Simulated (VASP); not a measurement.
# O (Pm-3m) in VASP: notebook, part 2 of 2

VASP 6.6.1.

## 4. Single point, PBE (volume scaled by 1.04)

The input, INCAR:

```
SYSTEM = O
PREC = Accurate
ENCUT = 520
EDIFF = 1E-6
ISMEAR = -1
SIGMA = 0.03
LREAL = .FALSE.
LASPH = .TRUE.
NELM = 60
ALGO = Normal
ISIF = 2
LWAVE = .FALSE.
LCHARG = .TRUE.
GGA = PE
LELF = .TRUE.
LVHAR = .TRUE.
NBANDS = 9
```

The input, KPOINTS:

```
Automatic mesh
0
G
  18 18 18
  0 0 0
```

The input, POSCAR:

```
O
1.0
    2.0234208013      0.0000000000      0.0000000000
    0.0000000000      2.0234208013      0.0000000000
    0.0000000000      0.0000000000      2.0234208013
O
1
Direct
    0.0000000000      0.0000000000      0.0000000000
```

Potentials or basis: VASP PAW PBE potentials, release 64 (O).

Launch:

```sh
$ cat potpaw_PBE.64/O/POTCAR > POTCAR
$ mpirun -np 1 vasp_std > vasp.out
```

OUTCAR:

```text
SYSTEM = O
   PREC = Accurate
   ENCUT = 520
   EDIFF = 1E-6
   ISMEAR = -1
   LREAL = .FALSE.
   LASPH = .TRUE.
   NELM = 60
   ISIF = 2
   GGA = PE

 ion  position               nearest neighbor table
   1  0.000  0.000  0.000-

  LATTYP: Found a simple cubic cell.
 ALAT       =     2.0234208013

  Lattice vectors:

 A1 = (   2.0234208013,   0.0000000000,   0.0000000000)
 A2 = (   0.0000000000,   2.0234208013,   0.0000000000)
 A3 = (   0.0000000000,   0.0000000000,   2.0234208013)

Analysis of symmetry for initial positions (statically):
=====================================================================
 Subroutine PRICEL returns:
 Original cell was already a primitive cell.

 Routine SETGRP: Setting up the symmetry group for a
 simple cubic supercell.

 Subroutine GETGRP returns: Found 48 space group operations
 (whereof 48 operations were pure point group operations)
 out of a pool of 48 trial point group operations.

The static configuration has the point symmetry O_h .

Analysis of symmetry for dynamics (positions and initial velocities):
=====================================================================
 Subroutine PRICEL returns:
 Original cell was already a primitive cell.

 Routine SETGRP: Setting up the symmetry group for a
 simple cubic supercell.

 Subroutine GETGRP returns: Found 48 space group operations
 (whereof 48 operations were pure point group operations)
 out of a pool of 48 trial point group operations.

The dynamic configuration has the point symmetry O_h .

 Subroutine INISYM returns: Found 48 space group operations
 (whereof 48 operations are pure point group operations),
 and found     1 'primitive' translations

[... 111 lines left out ...]
     AMIX     =   0.40;   BMIX     =  1.00
     AMIX_MAG =   1.60;   BMIX_MAG =  1.00
  volume/ion in A,a.u.               =       8.28        55.91
  Fermi-wavevector in a.u.,A,eV,Ry     =   1.470186  2.778249 29.408282  2.161448
  Thomas-Fermi vector in A             =   2.585473
   LORBIT       =      0    0 simple, 1 ext, 2 COOP (PROOUT), +10 PAW based schemes
   GGA     = PE    functional components
   LHFCALC =     F    Hartree Fock is set to
   AEXX    =    0.0000 exact exchange contribution
   IVDW    =     0    specifies the selected vdW correction
   LEPSILON=     F    determine dielectric tensor
   LRPA    =     F    only Hartree local field effects (RPA)
 non-spin polarized calculation
  energy-cutoff  :      520.00
  volume of cell :        8.28
 maximum number of plane-waves:       251
 NGX is ok and might be reduce to    16
   NGX =  7   NGY =  7   NGZ =  7

 number of electron       6.0000004 magnetization

 Free energy of the ion-electron system (eV)
  ---------------------------------------------------
  ext. energy  EPLUGINS =         0.00000000
  ---------------------------------------------------
  free energy    TOTEN  =        -3.11017000 eV

  energy without entropy =       -3.10779677  energy(sigma->0) =       -3.10898339

 E-fermi :   2.0574     XC(G=0): -11.6576

 val. band max:        2.0425435493   @ k =   0.3333   0.1667   0.1667
 cond. band min:       2.0603914577   @ k =   0.1111   0.1111   0.1111
 fundamental gap:      0.0178479083
 Fermi energy:         2.0574211683

 k-point     1 :       0.0000    0.0000    0.0000
  band No.  band energies     occupation
      1     -19.6620      2.00000
      2       3.0632      0.00000
      3       3.0632      0.00000
      4       3.0632      0.00000
      5      17.5160      0.00000
      6      28.8520      0.00000
      7      28.8520      0.00000
      8      45.6484      0.00000
      9      45.6484      0.00000
[... 265 lines left out ...]
 k-point    24 :       0.3333    0.1111    0.0000
  band No.  band energies     occupation
      1     -17.2825      2.00000
      2      -3.2942      2.00000
      3       2.7802      0.00000
      4       3.8298      0.00000
      5      20.8252      0.00000
      6      28.9354      0.00000
      7      32.4306      0.00000
      8      38.8714      0.00000
      9      41.0903      0.00000

 [... further k-points ...]

------------------------ aborting loop because EDIFF is reached ----------------------------------------

  FORCE on cell =-STRESS in cart. coord.  units (eV):
  Direction    XX          YY          ZZ          XY          YZ          ZX
  --------------------------------------------------------------------------------------
  -------------------------------------------------------------------------------------
  Total       -0.3389073     -0.3389073     -0.3389073      0.0000000      0.0000000     -0.0000000
  in kB      -65.5439943    -65.5439943    -65.5439943      0.0000000      0.0000000     -0.0000000
  external PRESSURE =     -65.5439943 kB  Pullay stress =       0.0000000 kB

 VOLUME and BASIS-vectors are now :
 -----------------------------------------------------------------------------
  energy-cutoff  :      520.00
  volume of cell :        8.28
      direct lattice vectors                 reciprocal lattice vectors
     2.023420801  0.000000000  0.000000000     0.494212573  0.000000000  0.000000000
     0.000000000  2.023420801  0.000000000     0.000000000  0.494212573  0.000000000
     0.000000000  0.000000000  2.023420801     0.000000000  0.000000000  0.494212573

 POSITION                                       TOTAL-FORCE (eV/Angst)
 -----------------------------------------------------------------------------------
      0.00000      0.00000      0.00000         0.000000      0.000000      0.000000
 -----------------------------------------------------------------------------------
    total drift:                                0.000000      0.000000     -0.000000

  FREE ENERGIE OF THE ION-ELECTRON SYSTEM (eV)
  ---------------------------------------------------
  free  energy   TOTEN  =        -3.1101700017 eV

  energy  without entropy=       -3.1077967683  energy(sigma->0) =       -3.10898339
```

stdout:

```text
POSCAR found type information on POSCAR O
 POSCAR found :  1 types and       1 ions
 scaLAPACK will be used
 LDA part: xc-table for (Slater+PW92), standard interpolation
 POSCAR, INCAR and KPOINTS ok, starting setup
 FFT: planning ... GRIDC
 FFT: planning ... GRID_SOFT
 FFT: planning ... GRID
 WAVECAR not read
 entering main loop
```

It took 3.1 s on 1 thread of Intel Xeon 6975P-C (Granite Rapids), shared host; peak memory 0.12 GiB.

Results:

* Free energy: -3.1102 eV
* Pressure: -6.6 GPa
* Band gap on the k mesh: zero (band 3 reaches 3.98 eV, above the bottom of band 4 at -1.32 eV)

## 5. The runs side by side

```tsv
cell	gap on the mesh (eV)	pressure (GPa)
a = 1.984 Å, 1 atom	none	3.3
a = 2.010 Å, 1 atom	none	-3.6
a = 2.023 Å, 1 atom	none	-6.6
```

Alike in all rows: task single point; level PBE; potentials or basis VASP PAW PBE potentials, release 64 (O); no spin polarisation; k mesh 18 × 18 × 18; cutoff (eV) 520; smearing fermi-dirac 0.03 eV.

Absolute energies hang on the potentials; compare differences alone.
